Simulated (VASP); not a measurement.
# Mg14InO16 (a cell with a defect) in VASP: single point with PBE

Aim: the single point of Mg14InO16 (a cell with a defect) with PBE.

Program: VASP 6.6.1. These are calculated values, not measurements. Logs are shortened: lines on timing, memory, paths and dates and some standing lists are left out, and cuts for length are marked.

## 1. The cell of the first run

The cell holds a defect, 31 atoms: a = 7.369 Å, b = 7.369 Å, c = 7.369 Å, α = 109.47°, β = 109.47°, γ = 109.47°.

## 2. Single point, PBE

Contents of INCAR:

```
SYSTEM = Mg14InO16
PREC = Accurate
ENCUT = 520
EDIFF = 1E-6
ISMEAR = -1
SIGMA = 0.01
LREAL = Auto
LASPH = .TRUE.
NELM = 120
ALGO = Normal
ISIF = 2
LWAVE = .FALSE.
LCHARG = .FALSE.
GGA = PE
NBANDS = 90
NELECT = 138.0
GGA_COMPAT = .FALSE.
```

Contents of KPOINTS:

```
Automatic mesh
0
Gamma
  1 1 1
  0.25 0.25 0.25
```

Contents of POSCAR:

```
Mg14InO16
1.0
   -4.2543812300      4.2543812300      4.2543812300
    4.2543812300     -4.2543812300      4.2543812300
    4.2543812300      4.2543812300     -4.2543812300
In Mg O
1 14 16
Direct
    0.0067169025      0.0126604752      0.0064810666
    0.0032102602      0.2577655436      0.7531147400
    0.0062298119      0.5022490284      0.4965080444
    0.0065569321      0.7405430048      0.2531074659
    0.2537185276      0.0004635600      0.7473382638
    0.2554416444      0.2579017176      0.5049431238
    0.2533602439      0.7404579094      0.0063242478
    0.4938926063     -0.0129718372      0.4936782683
    0.5051406790      0.2578141627      0.2551245049
    0.4968195299      0.5022669181      0.0060680203
    0.4878509492      0.7404928166      0.7344172994
    0.7475688197      0.0005180021      0.2534521595
    0.7534162082      0.2578445498      0.0029980093
    0.7473279591      0.4937538344      0.7470576357
    0.7346397280      0.7404627208      0.4876393335
    0.0004433130      0.0001241566      0.5001812335
   -0.0148168057      0.2401120497      0.2556054102
   -0.0145647892      0.4987827175     -0.0148455928
    0.0006539956      0.7475223631      0.7475036754
    0.2562518270     -0.0003380353      0.2559561180
    0.2558231835      0.2401098778     -0.0151314573
    0.2505127277      0.5001664771      0.7502700270
    0.2497501363      0.7625083207      0.5132625933
    0.5005471549      0.0001308746      0.0002102188
    0.5002277689      0.2504805035      0.7508335122
    0.5142557085      0.4988757778      0.5140115881
    0.5136448525      0.7625923722      0.2495787762
    0.7443076082     -0.0002947869      0.7440167968
    0.7510984494      0.2505330964      0.4999441662
    0.7504875138      0.5001720004      0.2502519532
    0.7477715192      0.7474786276      0.0003637020
```

Potentials or basis: VASP PAW PBE potentials, release 64 (In_d, Mg, O).

The run is started by

```sh
$ cat potpaw_PBE.64/In_d/POTCAR potpaw_PBE.64/Mg/POTCAR potpaw_PBE.64/O/POTCAR > POTCAR
$ mpirun -np 1 vasp_std > vasp.out
```

OUTCAR:

```text
SYSTEM = Mg14InO16
   PREC = Accurate
   ENCUT = 520
   EDIFF = 1E-6
   ISMEAR = -1
   LREAL = Auto
   LASPH = .TRUE.
   NELM = 120
   ISIF = 2
   GGA = PE
   NELECT = 138.0

 ion  position               nearest neighbor table
   1  0.007  0.013  0.006-  17 2.13  21 2.13  28 2.18  20 2.18  31 2.20  19 2.20   9 3.00   6 3.00
                             2 3.00  13 3.00  12 3.05   5 3.05  14 3.12   4 3.12  15 3.12   7 3.12
   2  0.003  0.258  0.753-  18 2.09  22 2.10  29 2.12  21 2.14  16 2.16  28 2.16   7 2.91  14 2.96
                            10 2.97   1 3.00  13 3.01  12 3.01   6 3.01   3 3.02   5 3.06   8 3.07
   3  0.006  0.502  0.497-  17 2.06  23 2.08  30 2.13  22 2.13  19 2.14  29 2.17  11 2.90   4 2.90
                            13 2.97   6 2.97   5 3.00   2 3.02   9 3.02  12 3.02  14 3.07  15 3.07
   4  0.007  0.741  0.253-  23 2.05  18 2.09  30 2.10  20 2.15  16 2.18  31 2.21   3 2.90  13 2.91
                             8 2.93   7 2.97   5 2.98  14 3.05  15 3.05  10 3.07   6 3.11  12 3.12
   5  0.254  0.000  0.747-  23 1.99  21 2.02  25 2.10  24 2.13  16 2.13  19 2.15   8 2.97  11 2.97
                             4 2.98   3 3.00  13 3.01   6 3.01  10 3.02   1 3.05   9 3.06   2 3.06
   6  0.255  0.258  0.505-  26 2.09  22 2.10  25 2.12  17 2.14  16 2.16  20 2.16  11 2.90  14 2.96
                             3 2.97   1 3.00   9 3.01   5 3.01   2 3.01  10 3.02  12 3.06   8 3.07
   7  0.253  0.740  0.006-  27 2.05  18 2.09  22 2.10  20 2.15  24 2.18  19 2.21  10 2.90   2 2.91
                             8 2.93   4 2.97  12 2.97  14 3.05  11 3.05   3 3.07   9 3.11   5 3.12
   8  0.494  0.987  0.494-  20 2.08  28 2.08  23 2.08  27 2.08  25 2.19  29 2.19  11 2.93  15 2.93
                             4 2.93   7 2.93   5 2.97  12 2.97  14 3.05   2 3.07  13 3.07   6 3.07
   9  0.505  0.258  0.255-  26 2.09  30 2.10  29 2.12  21 2.14  20 2.16  24 2.16  15 2.91  14 2.96
[... 15 lines left out ...]
  18  0.985  0.499  0.985-  14 2.00   7 2.09   4 2.09  13 2.09   2 2.09
  19  0.001  0.748  0.748-   3 2.14   5 2.15  14 2.16   1 2.20   7 2.21  15 2.21
  20  0.256  1.000  0.256-   8 2.08   7 2.15   4 2.15   9 2.16   6 2.16   1 2.18
  21  0.256  0.240  0.985-   5 2.02  10 2.06   1 2.13   9 2.14   2 2.14
  22  0.251  0.500  0.750-   6 2.10   2 2.10   7 2.10  11 2.10  10 2.13   3 2.13
  23  0.250  0.763  0.513-   5 1.99  11 2.05   4 2.05   3 2.08   8 2.08
  24  0.501  0.000  0.000-  12 2.13   5 2.13  13 2.16   9 2.16  11 2.18   7 2.18
  25  0.500  0.250  0.751-   5 2.10  14 2.10  13 2.12   6 2.12  10 2.17   8 2.19
  26  0.514  0.499  0.514-  14 2.01  15 2.09  11 2.09   6 2.09   9 2.09
  27  0.514  0.763  0.250-  12 1.99  15 2.05   7 2.05  10 2.08   8 2.08
  28  0.744  1.000  0.744-   8 2.08  15 2.15  11 2.15   2 2.16  13 2.16   1 2.18
  29  0.751  0.251  0.500-  12 2.10  14 2.10   2 2.12   9 2.12   3 2.17   8 2.19
  30  0.750  0.500  0.250-  13 2.10   9 2.10  15 2.10   4 2.10   3 2.13  10 2.13
  31  0.748  0.747  0.000-  10 2.14  12 2.15  14 2.16   1 2.20   4 2.21  11 2.21

  LATTYP: Found a body centered cubic cell.
 ALAT       =     8.5087624600

  Lattice vectors:

 A1 = (  -4.2543812300,   4.2543812300,   4.2543812300)
 A2 = (   4.2543812300,  -4.2543812300,   4.2543812300)
 A3 = (   4.2543812300,   4.2543812300,  -4.2543812300)

Analysis of symmetry for initial positions (statically):
=====================================================================
 Subroutine PRICEL returns:
 Original cell was already a primitive cell.

 Routine SETGRP: Setting up the symmetry group for a
 body centered cubic supercell.

 Subroutine GETGRP returns: Found  1 space group operations
 (whereof  1 operations were pure point group operations)
 out of a pool of 48 trial point group operations.

The static configuration has the point symmetry C_1 .

Analysis of symmetry for dynamics (positions and initial velocities):
=====================================================================
 Subroutine PRICEL returns:
 Original cell was already a primitive cell.

 Routine SETGRP: Setting up the symmetry group for a
 body centered cubic supercell.

 Subroutine GETGRP returns: Found  1 space group operations
 (whereof  1 operations were pure point group operations)
 out of a pool of 48 trial point group operations.

The dynamic configuration has the point symmetry C_1 .

 Subroutine INISYM returns: Found  1 space group operations
 (whereof  1 operations are pure point group operations),
 and found     1 'primitive' translations

----------------------------------------------------------------------------------------

                                     Primitive cell

  volume of cell :     308.0131

  direct lattice vectors                    reciprocal lattice vectors
    -4.254381230  4.254381230  4.254381230     0.000000000  0.117525904  0.117525904
[... 76 lines left out ...]

Automatic generation of k-mesh.
 Grid dimensions read from file:
 generate k-points for:    1    1    1

 Generating k-lattice:

  Cartesian coordinates                     Fractional coordinates (reciprocal lattice)
     0.000000000  0.117525904  0.117525904     1.000000000  0.000000000  0.000000000
     0.117525904  0.000000000  0.117525904     0.000000000  1.000000000  0.000000000
     0.117525904  0.117525904  0.000000000     0.000000000  0.000000000  1.000000000

  Length of vectors
     0.166206727  0.166206727  0.166206727

  Shift w.r.t. Gamma in fractional coordinates (k-lattice)
     0.250000000  0.250000000  0.250000000

 Subroutine IBZKPT returns following result:
 ===========================================

 Found      1 irreducible k-points:

 Following reciprocal coordinates:
            Coordinates               Weight
  0.250000  0.250000  0.250000      2.000000
   k-points           NKPTS =      1   k-points in BZ     NKDIM =      1   number of bands    NBANDS=     90
   number of dos      NEDOS =    301   number of ions     NIONS =     31
   total plane-waves  NPLWV = 175616
   dimension x,y,z NGX =    56 NGY =   56 NGZ =   56
   dimension x,y,z NGXF=   112 NGYF=  112 NGZF=  112
   ions per type =               1  14  16
   NGX,Y,Z   is equivalent  to a cutoff of  12.63, 12.63, 12.63 a.u.
   NGXF,Y,Z  is equivalent  to a cutoff of  25.27, 25.27, 25.27 a.u.
 SYSTEM =  Mg14InO16
   PREC   = accura    normal or accurate (medium, high low for compatibility)
   ISTART =      0    job   : 0-new  1-cont  2-samecut
   ICHARG =      2    charge: 1-file 2-atom 10-const
   ISPIN  =      1    spin polarized calculation?
   LNONCOLLINEAR =      F non collinear calculations
   LSORBIT =      F    spin-orbit coupling
   LASPH  =      T    aspherical Exc in radial PAW
   ENCUT  =  520.0 eV  38.22 Ry    6.18 a.u.  13.70 13.70 13.70*2*pi/ulx,y,z
   NELM   =    120;   NELMIN=  2; NELMDL= -5     # of ELM steps
   EDIFF  = 0.1E-05   stopping-criterion for ELM
   LREAL  =      T    real-space projection
   EDIFFG = 0.1E-04   stopping-criterion for IOM
   NSW    =      0    number of steps for IOM
   IBRION =     -1    ionic relax: 0-MD 1-quasi-New 2-CG
   NFREE  =      0    steps in history (QN), initial steepest desc. (CG)
   ISIF   =      2    stress and relaxation
   ISYM   =      2    0-nonsym 1-usesym 2-fastsym
   POTIM  = 0.5000    time-step for ionic-motion
   TEBEG  =    0.0;   TEEND  =   0.0 temperature during run
   PSTRESS=    0.0 pullay stress
   NELECT =     138.0000    total number of electrons
   NUPDOWN=      -1.0000    fix difference up-down
   EMIN   =  10.00;   EMAX   =-10.00  energy-range for DOS
   EFERMI =   0.00;   METHOD = LEGACY
   ISMEAR =    -1;   SIGMA  =   0.01  broadening in eV -4-tet -1-fermi 0-gaus
   EFERMI_NEDOS =   21; number of points for ismear=-14 and -15
   IALGO  =     38    algorithm
   IMIX   =      4    mixing-type and parameters
     AMIX     =   0.40;   BMIX     =  1.00
     AMIX_MAG =   1.60;   BMIX_MAG =  1.00
  volume/ion in A,a.u.               =       9.94        67.05
  Fermi-wavevector in a.u.,A,eV,Ry     =   1.252693  2.367247 21.350817  1.569241
  Thomas-Fermi vector in A             =   2.386582
   LORBIT       =      0    0 simple, 1 ext, 2 COOP (PROOUT), +10 PAW based schemes
   GGA     = PE    functional components
   LHFCALC =     F    Hartree Fock is set to
   AEXX    =    0.0000 exact exchange contribution
   IVDW    =     0    specifies the selected vdW correction
   LEPSILON=     F    determine dielectric tensor
   LRPA    =     F    only Hartree local field effects (RPA)
 non-spin polarized calculation
  energy-cutoff  :      520.00
  volume of cell :      308.01
 maximum number of plane-waves:      8280
 NGX is ok and might be reduce to    54
   NGX = 27   NGY = 27   NGZ = 27

 number of electron     138.0000015 magnetization

 Free energy of the ion-electron system (eV)
  ---------------------------------------------------
  ext. energy  EPLUGINS =         0.00000000
  ---------------------------------------------------
  free energy    TOTEN  =      -177.56420492 eV

  energy without entropy =     -177.56420492  energy(sigma->0) =     -177.56420492

 E-fermi :   3.5222     XC(G=0): -10.9332

 val. band max:        3.2269083626   @ k =   0.2500   0.2500   0.2500
 cond. band min:       8.2650549310   @ k =   0.2500   0.2500   0.2500
 fundamental gap:      5.0381465684
 Fermi energy:         3.5222398239

 k-point     1 :       0.2500    0.2500    0.2500
  band No.  band energies     occupation
      1     -13.9916      2.00000
      2     -13.7937      2.00000
      3     -13.5973      2.00000
      4     -13.5462      2.00000
      5     -13.4487      2.00000
      6     -13.2626      2.00000
[... 73 lines left out ...]
     80      12.8084      0.00000
     81      12.8284      0.00000
 [bands above 81 left out]

------------------------ aborting loop because EDIFF is reached ----------------------------------------

  FORCE on cell =-STRESS in cart. coord.  units (eV):
  Direction    XX          YY          ZZ          XY          YZ          ZX
  --------------------------------------------------------------------------------------
  -------------------------------------------------------------------------------------
  Total       12.5286594     14.5176235     12.5386376     -0.0025025      0.0001718     -0.6725407
  in kB       65.1697389     75.5156400     65.2216424     -0.0130174      0.0008937     -3.4983231
  external PRESSURE =      68.6356738 kB  Pullay stress =       0.0000000 kB

 VOLUME and BASIS-vectors are now :
 -----------------------------------------------------------------------------
  energy-cutoff  :      520.00
  volume of cell :      308.01
      direct lattice vectors                 reciprocal lattice vectors
    -4.254381230  4.254381230  4.254381230     0.000000000  0.117525904  0.117525904
     4.254381230 -4.254381230  4.254381230     0.117525904  0.000000000  0.117525904
     4.254381230  4.254381230 -4.254381230     0.117525904  0.117525904  0.000000000

 POSITION                                       TOTAL-FORCE (eV/Angst)
 -----------------------------------------------------------------------------------
      0.05286      0.00229      0.05487        -0.007129     -0.003975     -0.005694
      4.28701      2.12106     -2.09375         0.009848     -0.001585      0.000759
      4.22259      0.00208      0.05093        -0.001386      0.002493      0.010697
      4.19947     -2.04584      2.10163        -0.001821      0.017259     -0.011686
      2.10202      4.25691     -2.09807        -0.009901     -0.002070      0.005269
      2.15869      2.13775      0.03574        -0.000380      0.005887      0.004177
[... 23 lines left out ...]
     -0.00027      2.12960      4.25612         0.002611     -0.003033      0.000533
      0.00030      0.00279      6.35982        -0.005516     -0.001355     -0.026877
 -----------------------------------------------------------------------------------
    total drift:                               -0.010159     -0.026277     -0.020230

  FREE ENERGIE OF THE ION-ELECTRON SYSTEM (eV)
  ---------------------------------------------------
  free  energy   TOTEN  =      -177.5642049162 eV

  energy  without entropy=     -177.5642049162  energy(sigma->0) =     -177.56420492
```

Wall time 99 s (1 thread of Intel Xeon (Emerald Rapids), shared host); peak memory 0.42 GiB.

What came out:

* Free energy: -177.5642 eV
* Largest force: 0.054 eV/Å

Forces in eV/Å, atoms in the order of the input:
```
In  -0.007 -0.004 -0.006
Mg   0.010 -0.002  0.001
Mg  -0.001  0.002  0.011
Mg  -0.002  0.017 -0.012
Mg  -0.010 -0.002  0.005
Mg   0.000  0.006  0.004
Mg  -0.011  0.017  0.000
Mg  -0.008  0.001 -0.005
Mg   0.008  0.007  0.002
Mg   0.009 -0.002  0.000
Mg  -0.002 -0.009 -0.010
Mg   0.003  0.004 -0.009
Mg  -0.003 -0.001  0.011
Mg  -0.005 -0.001 -0.005
Mg  -0.010 -0.011  0.003
O    0.007  0.001  0.005
O    0.050 -0.003 -0.020
O   -0.001 -0.016 -0.002
O   -0.027 -0.001 -0.008
O    0.004  0.030  0.004
O   -0.022  0.003  0.047
O    0.003 -0.004  0.003
O    0.014  0.003  0.000
O    0.008 -0.005  0.002
O   -0.003 -0.003  0.000
O   -0.004  0.016 -0.002
O   -0.001 -0.004  0.010
O    0.003 -0.033  0.000
O    0.001  0.000 -0.003
O    0.003 -0.003  0.001
O   -0.006 -0.001 -0.027
```

Caveat: the k points lie up to 1.04 Å⁻¹ apart, too coarse for converged energies, forces and pressures; the cell carries a net charge on a neutralising background, which shifts energy and pressure; the cell is charged against a uniform background, so pressure and absolute levels hang on convention; spin-orbit coupling is left out, which moves the levels of the heavy elements.
